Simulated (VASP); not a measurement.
A run of VASP 6.6.1:

The input INCAR:

```
PREC     = Accurate       # precision mode
ENCUT    = 500            # plane-wave cutoff, eV
EDIFF    = 1E-6           # SCF threshold, eV
ISMEAR   = 0              # smearing method
SIGMA    = 0.3            # smearing width, eV
LREAL    = F              # projectors in reciprocal space
LASPH    = T              # aspherical terms in the spheres
NELM     = 120            # most SCF steps
ALGO     = Normal         # electronic algorithm
ISIF     = 2              # what is computed and relaxed
LWAVE    = F              # write WAVECAR
LCHARG   = T              # write CHGCAR
GGA      = PS             # functional
LELF     = T              # ELF
LVHAR    = T            
NBANDS   = 14             # bands
GGA_COMPAT= F
```

KPOINTS

```
Automatic mesh
0
Gamma
  16 16 16
```

POSCAR

```
Bi
1.0
   -1.8272416630      1.8272416630      1.8272416630
    1.8272416630     -1.8272416630      1.8272416630
    1.8272416630      1.8272416630     -1.8272416630
Bi
1
Direct
    0.0000000000      0.0000000000      0.0000000000
```

Potentials or basis: VASP PAW PBE potentials, release 64 (Bi_d).

Command:

```console
$ cat potpaw_PBE.64/Bi_d/POTCAR > POTCAR
$ mpirun -np 1 vasp_std > vasp.out
```

Hardware: 1 thread of Intel Xeon 8481C, on a shared host.

Problem. How long does it take, and how much memory?

Solution. It took 34 s on 1 thread of Intel Xeon 8481C, on a shared host, peak memory 0.16 GiB. Counts: scf iterations 11, k points 145.
